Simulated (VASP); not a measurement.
# C (Fd-3m) in VASP: notebook

C is run at these levels: PBEsol, revPBE, PBE, LDA; tasks: elastic constants, density of states, vibrations by perturbation theory, dielectric tensor.

Everything below comes from runs of VASP 6.6.1. Logs are shortened: lines on timing, memory, paths and dates and some standing lists are left out, and cuts for length are marked.

### Step 1. The cell of the first run

The structure is cubic, space group Fd-3m (No. 227). The conventional cell has a = 3.567 Å, b = 3.567 Å, c = 3.567 Å, α = 90.00°, β = 90.00°, γ = 90.00°. C (site symmetry -43m) has 4 C at 1.54 Å within 2.1 Å.

### Step 2. Elastic constants, PBEsol

File INCAR:

```
SYSTEM = C
PREC = Accurate
ENCUT = 600
EDIFF = 1E-8
ISMEAR = -1
SIGMA = 0.05
LREAL = .FALSE.
LASPH = .TRUE.
NELM = 80
ALGO = Normal
ISIF = 3
LWAVE = .FALSE.
LCHARG = .FALSE.
GGA = PS
NBANDS = 11
IBRION = 6
NFREE = 2
POTIM = 0.015
NSW = 1
```

File KPOINTS:

```
Automatic mesh
0
G
  10 10 10
  0 0 0
```

File POSCAR:

```
C
1.0
    0.0000000000      1.7833700000      1.7833700000
    1.7833700000      0.0000000000      1.7833700000
    1.7833700000      1.7833700000      0.0000000000
C
2
Direct
    0.7500000000      0.7500000000      0.7500000000
    0.5000000000      0.5000000000      0.5000000000
```

Potentials or basis: VASP PAW PBE potentials, release 64 (C).

Started as:

```bash
$ cat potpaw_PBE.64/C/POTCAR > POTCAR
$ mpirun -np 1 vasp_std > vasp.out
```

OUTCAR:

```text
SYSTEM = C
   PREC = Accurate
   ENCUT = 600
   EDIFF = 1E-8
   ISMEAR = -1
   LREAL = .FALSE.
   LASPH = .TRUE.
   NELM = 80
   ISIF = 3
   GGA = PS
   IBRION = 6
   NFREE = 2
   POTIM = 0.015
   NSW = 1

 ion  position               nearest neighbor table
   1  0.750  0.750  0.750-   2 1.54   2 1.54   2 1.54   2 1.54
   2  0.500  0.500  0.500-   1 1.54   1 1.54   1 1.54   1 1.54

  LATTYP: Found a face centered cubic cell.
 ALAT       =     3.5667400000

  Lattice vectors:

 A1 = (   0.0000000000,   1.7833700000,   1.7833700000)
 A2 = (   1.7833700000,   0.0000000000,   1.7833700000)
 A3 = (   1.7833700000,   1.7833700000,   0.0000000000)

Analysis of symmetry for initial positions (statically):
=====================================================================
 Subroutine PRICEL returns:
 Original cell was already a primitive cell.

 Routine SETGRP: Setting up the symmetry group for a
 face centered cubic supercell.

 Subroutine GETGRP returns: Found 48 space group operations
 (whereof 24 operations were pure point group operations)
 out of a pool of 48 trial point group operations.

The static configuration has the point symmetry T_d .
 The point group associated with its full space group is O_h .

Analysis of symmetry for dynamics (positions and initial velocities):
=====================================================================
 Subroutine PRICEL returns:
 Original cell was already a primitive cell.

 Routine SETGRP: Setting up the symmetry group for a
 face centered cubic supercell.

 Subroutine GETGRP returns: Found 48 space group operations
 (whereof 24 operations were pure point group operations)
 out of a pool of 48 trial point group operations.

The dynamic configuration has the point symmetry T_d .
 The point group associated with its full space group is O_h .

 Subroutine INISYM returns: Found 48 space group operations
 (whereof 24 operations are pure point group operations),
 and found     1 'primitive' translations

----------------------------------------------------------------------------------------

                                     Primitive cell

  volume of cell :      11.3437

  direct lattice vectors                    reciprocal lattice vectors
     0.000000000  1.783370000  1.783370000    -0.280368067  0.280368067  0.280368067
     1.783370000  0.000000000  1.783370000     0.280368067 -0.280368067  0.280368067
     1.783370000  1.783370000  0.000000000     0.280368067  0.280368067 -0.280368067

  length of vectors
     2.522066041  2.522066041  2.522066041     0.485611737  0.485611737  0.485611737

  position of ions in fractional coordinates (direct lattice)
     0.750000000  0.750000000  0.750000000
     0.500000000  0.500000000  0.500000000

  ion indices of the primitive-cell ions
   primitive index   ion index
                 1           1
                 2           2

----------------------------------------------------------------------------------------

 KPOINTS: Automatic mesh

Automatic generation of k-mesh.
 Grid dimensions read from file:
 generate k-points for:   10   10   10

 Generating k-lattice:

  Cartesian coordinates                     Fractional coordinates (reciprocal lattice)
    -0.028036807  0.028036807  0.028036807     0.100000000  0.000000000  0.000000000
     0.028036807 -0.028036807  0.028036807     0.000000000  0.100000000  0.000000000
     0.028036807  0.028036807 -0.028036807     0.000000000  0.000000000  0.100000000

[... 112 lines left out ...]
  Total       -0.3116011     -0.3116011     -0.3116011      0.0000000     -0.0000000     -0.0000000
  in kB      -44.0103886    -44.0103886    -44.0103886      0.0000000     -0.0000000     -0.0000000
  external PRESSURE =     -44.0103886 kB  Pullay stress =       0.0000000 kB
[... 89 lines left out ...]
  FREE ENERGIE OF THE ION-ELECTRON SYSTEM (eV)
  ---------------------------------------------------
  free  energy   TOTEN  =       -19.2493733721 eV

  energy  without entropy=      -19.2493733721  energy(sigma->0) =      -19.24937337

[... ionic steps 4 to 12 ...]

--------------------------------------- Ionic step       13  -------------------------------------------

 number of electron       7.9999999 magnetization

------------------------ aborting loop because EDIFF is reached ----------------------------------------
[... 67 lines left out ...]
--------------------------------------- Ionic step       15  -------------------------------------------

 number of electron       7.9999999 magnetization

 Free energy of the ion-electron system (eV)
  ---------------------------------------------------
  ext. energy  EPLUGINS =         0.00000000
  ---------------------------------------------------
  free energy    TOTEN  =       -19.24895891 eV

  energy without entropy =      -19.24895891  energy(sigma->0) =      -19.24895891

 E-fermi :  10.8073     XC(G=0): -13.4328

 val. band max:        9.9379039578   @ k =   0.0000   0.0000   0.0000
 cond. band min:      13.7397126770   @ k =   0.4000   0.4000   0.0000
 fundamental gap:      3.8018087192
 Fermi energy:        10.8072775731

 k-point     1 :       0.0000    0.0000    0.0000
  band No.  band energies     occupation
      1     -11.8136      2.00000
      2       9.4782      2.00000
      3       9.7112      2.00000
      4       9.9379      2.00000
      5      15.0465      0.00000
      6      15.2435      0.00000
      7      15.4512      0.00000
      8      23.0754      0.00000
      9      28.6645      0.00000
     10      36.1762      0.00000
     11      36.1774      0.00000
[... 309 lines left out ...]
 k-point    24 :       0.4000    0.3000    0.0000
  band No.  band energies     occupation
      1      -7.2084      2.00000
      2       1.5956      2.00000
      3       3.7516      2.00000
      4       4.3162      2.00000
      5      14.3605      0.00000
      6      17.5642      0.00000
      7      23.8015      0.00000
      8      23.8151      0.00000
      9      31.3818      0.00000
     10      32.3212      0.00000
     11      40.2016      0.00000

 [... further k-points ...]
[... 5 lines left out ...]
  --------------------------------------------------------------------------------------
  -------------------------------------------------------------------------------------
  Total       -0.3088508     -0.3047495     -0.3047495      0.0000000      0.0517806      0.0000000
  in kB      -43.6219326    -43.0426745    -43.0426745      0.0000000      7.3134669      0.0000000
  external PRESSURE =     -43.2357606 kB  Pullay stress =       0.0000000 kB
[... 17 lines left out ...]
  FREE ENERGIE OF THE ION-ELECTRON SYSTEM (eV)
  ---------------------------------------------------
  free  energy   TOTEN  =       -19.2489589144 eV

  energy  without entropy=      -19.2489589143  energy(sigma->0) =      -19.24895891

 INTERNAL STRAIN TENSORS FROM STRAINED CELLS
 ============================================

 INTERNAL STRAIN TENSOR FOR ION    1 for displacements in x,y,z  (eV/Angst):
          X           Y           Z          XY          YZ          ZX
  --------------------------------------------------------------------------------
  x     0.00000     0.00000     0.00000     0.00000    -3.45410    -0.00000
  y    -0.00000    -0.00000     0.00000     0.00000     0.00000    -3.45394
  z    -0.00000     0.00000    -0.00000    -3.45523     0.00000     0.00000

 INTERNAL STRAIN TENSORS FROM DISPLACED ATOMS
 ============================================

 INTERNAL STRAIN TENSOR FOR ION    1 for displacements in x,y,z  (eV/Angst):
          X           Y           Z          XY          YZ          ZX
  --------------------------------------------------------------------------------
  x     0.00000    -0.00000    -0.00000     0.00000    -3.45360     0.00000
  y     0.00000     0.00000     0.00000     0.00000     0.00000    -3.45360
  z    -0.00000    -0.00000     0.00000    -3.45360     0.00000     0.00000

 INTERNAL STRAIN TENSOR FOR ION    2 for displacements in x,y,z  (eV/Angst):
          X           Y           Z          XY          YZ          ZX
  --------------------------------------------------------------------------------
  x    -0.00000     0.00000     0.00000     0.00000     3.45360     0.00000
  y    -0.00000    -0.00000    -0.00000     0.00000     0.00000     3.45360
  z     0.00000     0.00000    -0.00000     3.45360     0.00000     0.00000

 Eigenvectors and eigenvalues of the dynamical matrix
 ----------------------------------------------------

   1 f  =   38.845284 THz   244.072118 2PiTHz 1295.739203 cm-1   160.651114 meV
             X         Y         Z           dx          dy          dz
      2.675055  2.675055  2.675055    -0.376939    0.037402    0.597091
      1.783370  1.783370  1.783370     0.376939   -0.037402   -0.597091
[... 11 lines left out ...]
   4 f  =    0.000000 THz     0.000002 2PiTHz    0.000011 cm-1     0.000001 meV
             X         Y         Z           dx          dy          dz
      2.675055  2.675055  2.675055    -0.465283   -0.519798    0.115418
      1.783370  1.783370  1.783370    -0.465283   -0.519798    0.115418

   5 f/i=    0.000000 THz     0.000002 2PiTHz    0.000009 cm-1     0.000001 meV
             X         Y         Z           dx          dy          dz
      2.675055  2.675055  2.675055    -0.529719    0.436355   -0.170271
      1.783370  1.783370  1.783370    -0.529719    0.436355   -0.170271

   6 f/i=    0.000001 THz     0.000004 2PiTHz    0.000020 cm-1     0.000002 meV
             X         Y         Z           dx          dy          dz
      2.675055  2.675055  2.675055    -0.053943    0.198504    0.676525
      1.783370  1.783370  1.783370    -0.053943    0.198504    0.676525

--------------------------------------------------------------------------------------------------------

 ELASTIC MODULI CONTR FROM IONIC RELAXATION (kBar)
 Direction    XX          YY          ZZ          XY          YZ          ZX
 --------------------------------------------------------------------------------
 XX          -0.0000      0.0000      0.0000     -0.0000      0.0000      0.0000
 YY           0.0000     -0.0000     -0.0000     -0.0000     -0.0000      0.0000
 ZZ           0.0000     -0.0000     -0.0000      0.0000     -0.0000      0.0000
 XY          -0.0000     -0.0000      0.0000    -45.4335      0.0000      0.0000
 YZ           0.0000     -0.0000     -0.0000      0.0000    -45.4335      0.0000
 ZX           0.0000      0.0000      0.0000      0.0000      0.0000    -45.4335
 --------------------------------------------------------------------------------

 TOTAL ELASTIC MODULI (kBar)
 Direction    XX          YY          ZZ          XY          YZ          ZX
 --------------------------------------------------------------------------------
 XX       10495.2478   1312.4625   1312.4625      0.0000      0.0000     -0.0000
 YY        1312.4625  10495.2478   1312.4625     -0.0000     -0.0000      0.0000
 ZZ        1312.4625   1312.4625  10495.2478     -0.0000      0.0000      0.0000
 XY           0.0000     -0.0000     -0.0000   5615.6867      0.0000      0.0000
 YZ           0.0000     -0.0000      0.0000      0.0000   5615.6867      0.0000
 ZX          -0.0000      0.0000      0.0000      0.0000      0.0000   5615.6867
 --------------------------------------------------------------------------------
```

It took 2.3 min on 1 thread of Intel Xeon 6975P-C, shared host; peak memory 0.18 GiB.

Results:

- Elastic constants C11, C12, C44: 1045, 127, 562 GPa
- Voigt bulk modulus: 433 GPa
- Highest phonon frequency at Γ: 1296 cm⁻¹

Phonon frequencies in cm⁻¹ (negative: imaginary):
```
              q point           frequencies
(0.000, 0.000, 0.000)  0 0 0 1296 1296 1296
```

Elastic tensor in Voigt notation (GPa, in the Cartesian axes of the cell as first typed):
```
1045  127  127    0    0    0
 127 1045  127    0    0    0
 127  127 1045    0    0    0
   0    0    0  562    0    0
   0    0    0    0  562    0
   0    0    0    0    0  562
```

Clamped-ion elastic tensor (GPa):
```
1045  127  127    0    0    0
 127 1045  127    0    0    0
 127  127 1045    0    0    0
   0    0    0  566    0    0
   0    0    0    0  566    0
   0    0    0    0    0  566
```

Pressure term: the cell is under a tension of 4.4 GPa (a pressure of −4.4 GPa), the mean of the first three numbers on OUTCAR's first "in kB" line. By convention, VASP's IBRION = 6 tables give the curvature of the energy in logarithmic strain, while the moduli and stability follow from the slopes of stress against strain. In a stressed cell the two differ by the pressure in the nine constants of the upper-left block (C11, C12, …, C33). So 4.4 GPa was taken from those nine, and the others, such as C44, are unchanged. That makes C11 1045 GPa in place of 1050, and the Voigt bulk modulus 433 GPa in place of 437. The table in the OUTCAR excerpt is as VASP printed it.

Caveat: the cell is under stress, which shifts elastic constants; the PAW data sets were made with another functional, which shifts forces and pressure a little.

### Step 3. Density of states, revPBE

POSCAR is that of step 2.

File INCAR.step1:

```
ALGO     = Normal         # electronic algorithm
EDIFF    = 1E-6           # SCF threshold, eV
ENCUT    = 520            # plane-wave cutoff, eV
GGA      = RE             # functional
ISIF     = 2              # what is computed and relaxed
ISMEAR   = -1             # smearing method
LASPH    = True           # aspherical terms in the spheres
LCHARG   = True           # write CHGCAR
LREAL    = False          # projectors in reciprocal space
LWAVE    = False          # write WAVECAR
NBANDS   = 11             # bands
NELM     = 60             # most SCF steps
PREC     = Accurate       # precision mode
SIGMA    = 0.05           # smearing width, eV
```

File KPOINTS.step1:

```
k-points
0
Gamma
  7 7 7
```

File INCAR.step2:

```
ALGO     = Normal         # electronic algorithm
EDIFF    = 1E-6           # SCF threshold, eV
ENCUT    = 520            # plane-wave cutoff, eV
GGA      = RE             # functional
ICHARG   = 11             # starting density
ISIF     = 2              # what is computed and relaxed
ISMEAR   = -5             # smearing method
LASPH    = True           # aspherical terms in the spheres
LCHARG   = False          # write CHGCAR
LORBIT   = 11             # projections on sites
LREAL    = False          # projectors in reciprocal space
LWAVE    = False          # write WAVECAR
NEDOS    = 2001           # points of the DOS
NELM     = 60             # most SCF steps
PREC     = Accurate       # precision mode
SIGMA    = 0.05           # smearing width, eV
```

File KPOINTS.step2:

```
k-points
0
Gamma
  11 11 11
```

Potentials or basis: VASP PAW PBE potentials, release 64 (C).

Started as:

```bash
$ cat potpaw_PBE.64/C/POTCAR > POTCAR
$ cp INCAR.step1 INCAR
$ cp KPOINTS.step1 KPOINTS
$ mpirun -np 1 vasp_std > vasp.out
$ cp INCAR.step2 INCAR
$ cp KPOINTS.step2 KPOINTS
$ mpirun -np 1 vasp_std > vasp.out
```

OUTCAR:

```text
EDIFF = 1E-6
   ENCUT = 520
   GGA = RE
   ICHARG = 11
   ISIF = 2
   ISMEAR = -5
   LASPH = True
   LORBIT = 11
   LREAL = False
   NELM = 60
   PREC = Accurate

 ion  position               nearest neighbor table
   1  0.750  0.750  0.750-   2 1.54   2 1.54   2 1.54   2 1.54
   2  0.500  0.500  0.500-   1 1.54   1 1.54   1 1.54   1 1.54

  LATTYP: Found a face centered cubic cell.
 ALAT       =     3.5667400000

  Lattice vectors:

 A1 = (   0.0000000000,   1.7833700000,   1.7833700000)
 A2 = (   1.7833700000,   0.0000000000,   1.7833700000)
 A3 = (   1.7833700000,   1.7833700000,   0.0000000000)

Analysis of symmetry for initial positions (statically):
=====================================================================
 Subroutine PRICEL returns:
 Original cell was already a primitive cell.

 Routine SETGRP: Setting up the symmetry group for a
 face centered cubic supercell.

 Subroutine GETGRP returns: Found 48 space group operations
 (whereof 24 operations were pure point group operations)
 out of a pool of 48 trial point group operations.

The static configuration has the point symmetry T_d .
 The point group associated with its full space group is O_h .

Analysis of symmetry for dynamics (positions and initial velocities):
=====================================================================
 Subroutine PRICEL returns:
 Original cell was already a primitive cell.

 Routine SETGRP: Setting up the symmetry group for a
 face centered cubic supercell.

 Subroutine GETGRP returns: Found 48 space group operations
 (whereof 24 operations were pure point group operations)
 out of a pool of 48 trial point group operations.

The dynamic configuration has the point symmetry T_d .
 The point group associated with its full space group is O_h .

 Subroutine INISYM returns: Found 48 space group operations
 (whereof 24 operations are pure point group operations),
 and found     1 'primitive' translations

----------------------------------------------------------------------------------------
[... 120 lines left out ...]
   GGA     = RE    functional components
   LHFCALC =     F    Hartree Fock is set to
   AEXX    =    0.0000 exact exchange contribution
   IVDW    =     0    specifies the selected vdW correction
   LEPSILON=     F    determine dielectric tensor
   LRPA    =     F    only Hartree local field effects (RPA)
 non-spin polarized calculation
 Fermi weights with tetrahedron method with Bloechl corrections
  energy-cutoff  :      520.00
  volume of cell :       11.34
 maximum number of plane-waves:       316

 number of electron       7.9999999 magnetization

 Free energy of the ion-electron system (eV)
  ---------------------------------------------------
  ext. energy  EPLUGINS =         0.00000000
  ---------------------------------------------------
  free energy    TOTEN  =       -17.37596463 eV

  energy without entropy =      -17.37596463  energy(sigma->0) =      -17.37596463

 E-fermi :   9.8328     XC(G=0): -13.1910

 val. band max:        9.8243001294   @ k =   0.0000   0.0000   0.0000
 cond. band min:      13.9436654660   @ k =   0.3636   0.3636   0.0000
 fundamental gap:      4.1193653366
 Fermi energy:         9.8327645535

 k-point     1 :       0.0000    0.0000    0.0000
  band No.  band energies     occupation
      1     -11.7157      2.00000
      2       9.8243      2.00000
      3       9.8243      2.00000
      4       9.8243      2.00000
      5      15.4159      0.00000
      6      15.4159      0.00000
      7      15.4159      0.00000
      8      23.1107      0.00000
[... 243 lines left out ...]
 k-point    24 :      -0.1818    0.1818    0.0000
  band No.  band energies     occupation
      1      -9.3048      2.00000
      2       3.5018      2.00000
      3       4.4491      2.00000
      4       8.1772      2.00000
      5      17.8353      0.00000
      6      18.4747      0.00000
      7      19.7027      0.00000
      8      23.5073      0.00000

 [... further k-points ...]
[... 5 lines left out ...]
  --------------------------------------------------------------------------------------
  -------------------------------------------------------------------------------------
  Total        0.4919555      0.4919555      0.4919555     -0.0000000     -0.0000000     -0.0000000
  in kB       69.4835524     69.4835524     69.4835524     -0.0000000     -0.0000000     -0.0000000
  external PRESSURE =      69.4835524 kB  Pullay stress =       0.0000000 kB

 VOLUME and BASIS-vectors are now :
 -----------------------------------------------------------------------------
  energy-cutoff  :      520.00
  volume of cell :       11.34
      direct lattice vectors                 reciprocal lattice vectors
     0.000000000  1.783370000  1.783370000    -0.280368067  0.280368067  0.280368067
     1.783370000  0.000000000  1.783370000     0.280368067 -0.280368067  0.280368067
     1.783370000  1.783370000  0.000000000     0.280368067  0.280368067 -0.280368067

 POSITION                                       TOTAL-FORCE (eV/Angst)
 -----------------------------------------------------------------------------------
      2.67505      2.67505      2.67505        -0.000000     -0.000000     -0.000000
      1.78337      1.78337      1.78337         0.000000      0.000000      0.000000
 -----------------------------------------------------------------------------------
    total drift:                               -0.000000     -0.000000      0.000000

  FREE ENERGIE OF THE ION-ELECTRON SYSTEM (eV)
  ---------------------------------------------------
  free  energy   TOTEN  =       -17.3759646316 eV

  energy  without entropy=      -17.3759646316  energy(sigma->0) =      -17.37596463

 total charge

# of ion       s       p       d       tot
------------------------------------------
    1        0.835   1.745   0.000   2.581
    2        0.835   1.745   0.000   2.581
--------------------------------------------------
tot          1.671   3.491   0.000   5.162
```

It took 5.7 s on 1 thread of Intel Xeon Platinum 8259CL at 2.50GHz (Skylake/Cascade Lake), shared host; peak memory 0.12 GiB.

Results:

```
Valence electrons inside the program's atomic spheres : C 2.58
```

Caveat: the k points lie up to 0.44 Å⁻¹ apart; the PAW data sets were made with another functional, which shifts forces and pressure a little.

(Continued in part 2 of 2.)
